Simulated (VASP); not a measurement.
# NbH (I4/mmm) in VASP: notebook

Aim: see how the results for NbH move with the level of theory and the settings. Levels: LDA, r2SCAN, r2SCAN+D4. Tasks: relaxation of cell and atoms.

Everything below comes from runs of VASP 6.6.1. Logs are shortened: lines on timing, memory, paths and dates and some standing lists are left out, and cuts for length are marked.

## Step 1: The cell of the first run

Symmetry: I4/mmm, No. 139, tetragonal system. Conventional cell: a = 3.214 Å, b = 3.214 Å, c = 3.969 Å, α = 90.00°, β = 90.00°, γ = 90.00°. Nb (site symmetry 4/mmm) has 6 H at 1.98 to 2.27 Å within 2.6 Å. H (site symmetry 4/mmm) has 6 Nb at 1.98 to 2.27 Å within 2.6 Å.

## Step 2: Relaxation of cell and atoms, LDA

Input file INCAR:

```
PREC = Accurate
ENCUT = 500
EDIFF = 1E-7
ISMEAR = -1
SIGMA = 0.15
LREAL = False
LASPH = True
NELM = 120
ALGO = Normal
ISIF = 3
LWAVE = False
LCHARG = False
IBRION = 2
NSW = 80
EDIFFG = -0.03
GGA_COMPAT = False
NELMIN = 4
```

Input file KPOINTS:

```
regular mesh
0
Gamma
  12 12 12
```

Input file POSCAR:

```
NbH
1.0
   -1.6069640000      1.6069640000      1.9843010000
    1.6069640000     -1.6069640000      1.9843010000
    1.6069640000      1.6069640000     -1.9843010000
Nb H
1 1
Direct
    0.0000000000      0.0000000000      0.0000000000
    0.5000000000      0.5000000000      0.0000000000
```

Potentials or basis: VASP PAW LDA potentials, release 64 (Nb_sv, H).

Launch:

```bash
$ cat potpaw_LDA.64/Nb_sv/POTCAR potpaw_LDA.64/H/POTCAR > POTCAR
$ mpirun -np 1 vasp_std > vasp.out
```

OUTCAR:

```text
PREC = Accurate
   ENCUT = 500
   EDIFF = 1E-7
   ISMEAR = -1
   LREAL = False
   LASPH = True
   NELM = 120
   ISIF = 3
   IBRION = 2
   NSW = 80
   EDIFFG = -0.03
   NELMIN = 4

 ion  position               nearest neighbor table
   1  0.000  0.000  0.000-
   2  0.500  0.500  0.000-

  LATTYP: Found a body centered tetragonal cell.
 ALAT       =     3.2139280000
 C/A-ratio  =     1.2348135988

  Lattice vectors:

 A1 = (  -1.6069640000,   1.6069640000,   1.9843010000)
 A2 = (   1.6069640000,  -1.6069640000,   1.9843010000)
 A3 = (   1.6069640000,   1.6069640000,  -1.9843010000)

Analysis of symmetry for initial positions (statically):
=====================================================================
 Subroutine PRICEL returns:
 Original cell was already a primitive cell.

 Routine SETGRP: Setting up the symmetry group for a
 body centered tetragonal supercell.

 Subroutine GETGRP returns: Found 16 space group operations
 (whereof 16 operations were pure point group operations)
 out of a pool of 16 trial point group operations.

The static configuration has the point symmetry D_4h.

Analysis of symmetry for dynamics (positions and initial velocities):
=====================================================================
 Subroutine PRICEL returns:
 Original cell was already a primitive cell.

 Routine SETGRP: Setting up the symmetry group for a
 body centered tetragonal supercell.

 Subroutine GETGRP returns: Found 16 space group operations
 (whereof 16 operations were pure point group operations)
 out of a pool of 16 trial point group operations.

The dynamic configuration has the point symmetry D_4h.

 Subroutine INISYM returns: Found 16 space group operations
 (whereof 16 operations are pure point group operations),
 and found     1 'primitive' translations

----------------------------------------------------------------------------------------

                                     Primitive cell

  volume of cell :      20.4965

  direct lattice vectors                    reciprocal lattice vectors
    -1.606964000  1.606964000  1.984301000     0.000000000  0.311145738  0.251977901
     1.606964000 -1.606964000  1.984301000     0.311145738  0.000000000  0.251977901
     1.606964000  1.606964000 -1.984301000     0.311145738  0.311145738  0.000000000

  length of vectors
     3.016971504  3.016971504  3.016971504     0.400380485  0.400380485  0.440026523

  position of ions in fractional coordinates (direct lattice)
     0.000000000  0.000000000  0.000000000
     0.500000000  0.500000000  0.000000000

  ion indices of the primitive-cell ions
   primitive index   ion index
                 1           1
                 2           2

----------------------------------------------------------------------------------------

 KPOINTS: regular mesh

Automatic generation of k-mesh.
 Grid dimensions read from file:
 generate k-points for:   12   12   12

 Generating k-lattice:

  Cartesian coordinates                     Fractional coordinates (reciprocal lattice)
     0.000000000  0.025928812  0.020998158     0.083333333  0.000000000 -0.000000000
     0.025928812  0.000000000  0.020998158     0.000000000  0.083333333 -0.000000000
     0.025928812  0.025928812  0.000000000     0.000000000  0.000000000  0.083333333

  Length of vectors
     0.033365040  0.033365040  0.036668877

  Shift w.r.t. Gamma in fractional coordinates (k-lattice)
     0.000000000  0.000000000  0.000000000

 Subroutine IBZKPT returns following result:
 ===========================================

 Found    163 irreducible k-points:

 Following reciprocal coordinates:
            Coordinates               Weight
  0.000000  0.000000  0.000000      1.000000
  0.083333 -0.000000  0.000000      8.000000
  0.166667  0.000000 -0.000000      8.000000
  0.250000  0.000000 -0.000000      8.000000
  0.333333 -0.000000  0.000000      8.000000
  0.416667  0.000000  0.000000      8.000000
[... 16 lines left out ...]
  0.500000  0.166667  0.000000     16.000000
 -0.416667  0.166667 -0.000000     16.000000
 [... further k-points ...]
   k-points           NKPTS =    163   k-points in BZ     NKDIM =    163   number of bands    NBANDS=     11
   number of dos      NEDOS =    301   number of ions     NIONS =      2
   total plane-waves  NPLWV =  13824
   dimension x,y,z NGX =    24 NGY =   24 NGZ =   24
   dimension x,y,z NGXF=    48 NGYF=   48 NGZF=   48
   ions per type =               1   1
   NGX,Y,Z   is equivalent  to a cutoff of  13.22, 13.22, 13.22 a.u.
   NGXF,Y,Z  is equivalent  to a cutoff of  26.45, 26.45, 26.45 a.u.
 SYSTEM =  unknown system
   PREC   = accura    normal or accurate (medium, high low for compatibility)
   ISTART =      0    job   : 0-new  1-cont  2-samecut
   ICHARG =      2    charge: 1-file 2-atom 10-const
   ISPIN  =      1    spin polarized calculation?
   LNONCOLLINEAR =      F non collinear calculations
   LSORBIT =      F    spin-orbit coupling
   LASPH  =      T    aspherical Exc in radial PAW
   ENCUT  =  500.0 eV  36.75 Ry    6.06 a.u.   5.50  5.50  5.50*2*pi/ulx,y,z
   NELM   =    120;   NELMIN=  4; NELMDL= -5     # of ELM steps
   EDIFF  = 0.1E-06   stopping-criterion for ELM
   LREAL  =      F    real-space projection
   EDIFFG = -.3E-01   stopping-criterion for IOM
   NSW    =     80    number of steps for IOM
   IBRION =      2    ionic relax: 0-MD 1-quasi-New 2-CG
   NFREE  =      1    steps in history (QN), initial steepest desc. (CG)
   ISIF   =      3    stress and relaxation
   ISYM   =      2    0-nonsym 1-usesym 2-fastsym
   POTIM  = 0.5000    time-step for ionic-motion
   TEBEG  =    0.0;   TEEND  =   0.0 temperature during run
   PSTRESS=    0.0 pullay stress
   NELECT =      14.0000    total number of electrons
   NUPDOWN=      -1.0000    fix difference up-down
   EMIN   =  10.00;   EMAX   =-10.00  energy-range for DOS
   EFERMI =   0.00;   METHOD = LEGACY
   ISMEAR =    -1;   SIGMA  =   0.15  broadening in eV -4-tet -1-fermi 0-gaus
   EFERMI_NEDOS =   21; number of points for ismear=-14 and -15
   IALGO  =     38    algorithm
   IMIX   =      4    mixing-type and parameters
     AMIX     =   0.40;   BMIX     =  1.00
     AMIX_MAG =   1.60;   BMIX_MAG =  1.00
  volume/ion in A,a.u.               =      10.25        69.16
  Fermi-wavevector in a.u.,A,eV,Ry     =   1.441753  2.724518 28.281778  2.078652
  Thomas-Fermi vector in A             =   2.560350
   LORBIT       =      0    0 simple, 1 ext, 2 COOP (PROOUT), +10 PAW based schemes
   GGA     = CA    functional components
   LHFCALC =     F    Hartree Fock is set to
   AEXX    =    0.0000 exact exchange contribution
   IVDW    =     0    specifies the selected vdW correction
   LEPSILON=     F    determine dielectric tensor
   LRPA    =     F    only Hartree local field effects (RPA)
 conjugate gradient relaxation of ions
 non-spin polarized calculation
  energy-cutoff  :      500.00
  volume of cell :       20.50
 maximum number of plane-waves:       534
 NGX is ok and might be reduce to    24

--------------------------------------- Ionic step        1  -------------------------------------------

 number of electron      13.9999999 magnetization

 Free energy of the ion-electron system (eV)
  ---------------------------------------------------
  ext. energy  EPLUGINS =         0.00000000
  ---------------------------------------------------
  free energy    TOTEN  =       -15.16297579 eV

  energy without entropy =      -15.08550791  energy(sigma->0) =      -15.12424185

------------------------ aborting loop because EDIFF is reached ----------------------------------------

  FORCE on cell =-STRESS in cart. coord.  units (eV):
  Direction    XX          YY          ZZ          XY          YZ          ZX
  --------------------------------------------------------------------------------------
  -------------------------------------------------------------------------------------
  Total       -1.3939022     -1.3939022     -1.3829444      0.0000000      0.0000000     -0.0000000
  in kB     -108.9589886   -108.9589886   -108.1024342      0.0000000      0.0000000     -0.0000000
  external PRESSURE =    -108.6734705 kB  Pullay stress =       0.0000000 kB
[... 165 lines left out ...]
  energy  without entropy=      -15.1275555867  energy(sigma->0) =      -15.16567096

--------------------------------------- Ionic step        6  -------------------------------------------

 number of electron      14.0000000 magnetization

 Free energy of the ion-electron system (eV)
  ---------------------------------------------------
  ext. energy  EPLUGINS =         0.00000000
  ---------------------------------------------------
  free energy    TOTEN  =       -15.20409708 eV

  energy without entropy =      -15.12582497  energy(sigma->0) =      -15.16496103

 E-fermi :  11.5948     XC(G=0): -12.9060

 val. band max:       11.5933671626   @ k =  -0.0833   0.3333   0.0833
 cond. band min:      11.6149180573   @ k =  -0.1667  -0.4167   0.0833
 fundamental gap:      0.0215508947
 Fermi energy:        11.5947887419

 k-point     1 :       0.0000    0.0000    0.0000
  band No.  band energies     occupation
      1     -43.0885      2.00000
      2     -18.7523      2.00000
      3     -18.7032      2.00000
      4     -18.7032      2.00000
      5       1.8352      2.00000
      6      10.9038      1.98023
      7      10.9038      1.98023
      8      12.2249      0.02952
      9      12.7077      0.00120
     10      13.6748      0.00000
     11      21.9930      0.00000
[... 309 lines left out ...]
 k-point    24 :      -0.4167    0.1667   -0.0000
  band No.  band energies     occupation
      1     -42.9165      2.00000
      2     -19.6549      2.00000
      3     -19.0085      2.00000
      4     -18.8795      2.00000
      5       4.7623      2.00000
      6       8.6302      2.00000
      7      10.2182      1.99979
      8      12.2241      0.02969
      9      14.9214      0.00000
     10      15.2785      0.00000
     11      19.2770      0.00000

 [... further k-points ...]

------------------------ aborting loop because EDIFF is reached ----------------------------------------

  FORCE on cell =-STRESS in cart. coord.  units (eV):
  Direction    XX          YY          ZZ          XY          YZ          ZX
  --------------------------------------------------------------------------------------
  -------------------------------------------------------------------------------------
  Total        0.0191992      0.0191992      0.0324090      0.0000000      0.0000000      0.0000000
  in kB        1.5920661      1.5920661      2.6874636      0.0000000      0.0000000      0.0000000
  external PRESSURE =       1.9571986 kB  Pullay stress =       0.0000000 kB
[... 17 lines left out ...]
  FREE ENERGIE OF THE ION-ELECTRON SYSTEM (eV)
  ---------------------------------------------------
  free  energy   TOTEN  =       -15.2040970767 eV

  energy  without entropy=      -15.1258249738  energy(sigma->0) =      -15.16496103

 reached required accuracy - stopping structural energy minimisation
```

It took 90 s on 1 thread of AMD EPYC 9R45 (Zen 5), shared host; peak memory 0.14 GiB.

What came out:

```
Free energy                           : -15.2041 eV
Relaxed volume                        : 9.66 Å³/atom
Relaxed cell                          : a = 2.962 Å, b = 2.962 Å, c = 2.962 Å, α = 116.01°, β = 116.01°, γ = 97.07°
Space group after relaxing (to 0.1 Å) : I4/mmm (No. 139)
Energy gained by relaxing             : 20.6 meV/atom
Ionic steps                           : 6
Pressure after relaxing               : 0.2 GPa
Band gap on the k mesh                : zero (bands 7 and 8 overlap by 4.41 eV)
```

Stress tensor (GPa, compression positive):
```
0.16 0.00 0.00
0.00 0.16 0.00
0.00 0.00 0.27
```

Step by step:
| step | energy change (eV) | largest force (eV/Å) | pressure (GPa) | volume (Å³) |
| --- | --- | --- | --- | --- |
| 1 | 0.0000 | 0.0000 | -10.87 | 20.50 |
| 2 | -0.0141 | 0.0000 | 10.37 | 18.50 |
| 3 | -0.0406 | 0.0000 | -0.06 | 19.36 |
| 4 | -0.0406 | 0.0000 | 0.18 | 19.34 |
| 5 | -0.0408 | 0.0000 | 0.18 | 19.33 |
| 6 | -0.0411 | 0.0000 | 0.20 | 19.32 |

Final structure:
```
CELL_PARAMETERS angstrom
-1.56937 1.56937 1.96120
1.56937 -1.56937 1.96120
1.56937 1.56937 -1.96120
ATOMIC_POSITIONS crystal
Nb 0.00000 0.00000 0.00000
H 0.50000 0.50000 0.00000
```

## Step 3: Relaxation of cell and atoms, r2SCAN

POSCAR is that of step 2.

Input file INCAR.step1:

```
PREC = Accurate
ENCUT = 550
ISMEAR = -1
SIGMA = 0.15
LREAL = F
LASPH = T
NELM = 120
GGA = PE
ALGO = Normal
EDIFF = 1E-5
LWAVE = T
LCHARG = F
GGA_COMPAT = F
IBRION = 2
ISIF = 3
EDIFFG = -0.005
NELMIN = 4
NSW = 100
```

Input file INCAR.step2:

```
PREC = Accurate
ENCUT = 550
EDIFF = 1E-7
ISMEAR = -1
SIGMA = 0.15
LREAL = F
LASPH = T
NELM = 120
ALGO = Normal
ISIF = 3
LWAVE = F
LCHARG = F
METAGGA = R2SCAN
LMIXTAU = T
IBRION = 2
NSW = 80
EDIFFG = -0.03
ISTART = 1
GGA_COMPAT = F
NELMIN = 4
```

KPOINTS is that of step 2.

Potentials or basis: VASP PAW PBE potentials, release 64 (Nb_sv, H).

Launch:

```bash
$ cat potpaw_PBE.64/Nb_sv/POTCAR potpaw_PBE.64/H/POTCAR > POTCAR
$ cp INCAR.step1 INCAR
$ mpirun -np 1 vasp_std > vasp.out
$ cp INCAR.step2 INCAR
$ mpirun -np 1 vasp_std > vasp.out
```

Run time: 7.1 min. Hardware: 1 thread of AMD EPYC 9R45 (Zen 5), shared host; peak memory 0.15 GiB.

The run converged. Its results:

```
Free energy                           : -28.6760 eV
Relaxed volume                        : 10.06 Å³/atom
Relaxed cell                          : a = 2.998 Å, b = 2.998 Å, c = 2.998 Å, α = 115.59°, β = 115.59°, γ = 97.82°
Space group after relaxing (to 0.1 Å) : I4/mmm (No. 139)
Energy gained by relaxing             : 2.1 meV/atom
Ionic steps                           : 3
Pressure after relaxing               : 0.0 GPa
Band gap on the k mesh                : zero (bands 7 and 8 overlap by 4.33 eV)
```

Stress tensor (GPa, compression positive):
```
 0.11  0.00  0.00
 0.00  0.11  0.00
 0.00  0.00 -0.18
```

Step by step:
```
step  energy change (eV)  largest force (eV/Å)  pressure (GPa)  volume (Å³)
   1              0.0000                0.0000           -3.54        20.50
   2             -0.0015                0.0000            3.02        19.83
   3             -0.0042                0.0000            0.01        20.12
```

Final structure:
```yaml
crystal:
  lattice:
    - [-1.59779, 1.59779, 1.97055]
    - [1.59779, -1.59779, 1.97055]
    - [1.59779, 1.59779, -1.97055]
  atoms:
    - { symbol: Nb, position: [0.00000, 0.00000, 0.00000] }
    - { symbol: H, position: [0.50000, 0.50000, 0.00000] }
```

Levels at points of the mesh, in eV from the Fermi level:
| k point | band 4 | band 5 | band 6 | band 7 | band 8 | band 9 | band 10 | band 11 |
| --- | --- | --- | --- | --- | --- | --- | --- | --- |
| (0.00, 0.00, 0.00) | -31.78 | -10.30 | -0.83 | -0.83 | 0.77 | 1.10 | 2.17 | 10.41 |
| (0.50, 0.00, 0.00) | -31.83 | -5.35 | -4.73 | -1.68 | 0.10 | 3.46 | 4.47 | 7.61 |
| (0.50, 0.50, 0.00) | -31.95 | -8.66 | -3.62 | 1.23 | 3.47 | 3.91 | 4.98 | 8.36 |
| (0.50, 0.50, 0.50) | -32.31 | -8.67 | -3.96 | 3.82 | 4.03 | 4.47 | 4.47 | 8.10 |

Caveat: the PAW data sets were made with another functional, which shifts forces and pressure a little.

(Continued in part 2 of 2.)

The gap in the log of VASP goes by the Fermi energy; the results here count the filled bands.